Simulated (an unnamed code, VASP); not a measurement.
**RuIBr: VASP beside the unnamed code**

The input INCAR:

```
SYSTEM = RuIBr
ALGO     = Normal         ! electronic algorithm
DIPOL    = 0.5 0.5 0.291
EDIFF    = 1E-6           ! SCF threshold, eV
ENCUT    = 520            ! plane-wave cutoff, eV
GGA      = PE             ! functional
IDIPOL   = 3            
ISIF     = 2              ! what is computed and relaxed
ISMEAR   = 0              ! smearing method
LASPH    = .TRUE.         ! aspherical terms in the spheres
LCHARG   = .FALSE.        ! write CHGCAR
LDIPOL   = .TRUE.       
LREAL    = .FALSE.        ! projectors in reciprocal space
LWAVE    = .FALSE.        ! write WAVECAR
NBANDS   = 21             ! bands
NELM     = 60             ! most SCF steps
PREC     = Accurate       ! precision mode
SIGMA    = 0.01           ! smearing width, eV
```

The input KPOINTS:

```
k-points
0
G
  12 12 1
  0 0 0
```

POSCAR

```
RuIBr
1.0
    3.7389872637      0.0000000000      0.0000000000
   -1.8694936318      3.2380579548      0.0000000000
    0.0000000000      0.0000000000     30.9649853632
Ru Br I
1 1 1
Direct
    0.3333333333      0.6666666667      0.2846937217
    0.6666666667      0.3333333333      0.3458698887
    0.6666666667      0.3333333333      0.2413890059
```

Input for the unnamed code:

```yaml
crystal:
  lattice:
    - [3.7389872637, 0.0, 0.0]
    - [-1.8694936318, 3.2380579548, 0.0]
    - [0.0, 0.0, 30.9649853632]
  atoms:
    - { symbol: Ru, position: [0.3333333333, 0.6666666667, 0.2846937217] }
    - { symbol: Br, position: [0.6666666667, 0.3333333333, 0.3458698887] }
    - { symbol: I, position: [0.6666666667, 0.3333333333, 0.2413890059] }
  periodic: [true, true, false]
kpoints:
  mp_grid: { grid: [12, 12, 1] }
  band_path:
    path:
      - [0.0, 0.0, 0.0]
      - [0.5, 0.0, 0.0]
      - [0.3333333333, 0.3333333333, 0.0]
      - [0.166667, 0.171875, 0.0]
    npoints: 1
hamiltonian:
  xc: pbe
scf:
  occupations: { method: fixed }
  n_extra_bands: 4
output:
  forces: true
  stress: true
  eigenvalues: true
```

Alike in both runs: task single point; functional PBE; k mesh 12 × 12 × 1; no spin polarisation.

|  | VASP | unnamed code |
| --- | --- | --- |
| version | VASP 6.6.1 | unnamed code |
| potentials or method | VASP PAW PBE potentials, release 64 (Ru_pv, Br, I) | plane waves, PAW |
| plane-wave cutoff (eV) | 520 | 420 |
| occupations | gaussian, width 0.01 eV | fixed |
| valence electrons in the cell | 28 | 40 |

```tsv
	VASP	unnamed code	unnamed code less VASP
gap on the k mesh at the Fermi level (eV)	0.57	0.57	+0.002
rms of the force components (eV/Å)	0.034	0.039	+0.0043
```

Atom by atom the forces differ by 0.011 eV/Å (rms over components). VASP's potentials hold 28 valence electrons a cell and the unnamed code's 40, so a difference there can come from the potentials and not from the codes.

Neither program's run includes spin-orbit coupling.

Time and hardware:

|  | VASP | unnamed code |
| --- | --- | --- |
| wall time | not given | 12 s |
| run on | 1 core | 2 threads |
| processor | Intel Xeon Platinum 8259CL (Skylake/Cascade Lake) | Arm Neoverse V2 |
| launch command | `mpirun -np 1 vasp_std > vasp.out` | `dft run input.yaml --threads 2 --pin off --max-ram 2764MiB --backend cpu --events-out ev --progress --plain --runs-dir out` |

Each time is that of a single run on a shared host, so it is rough. A run may also have computed things that aren't shown. The unnamed code was a development build. These times show the scale of the cost.
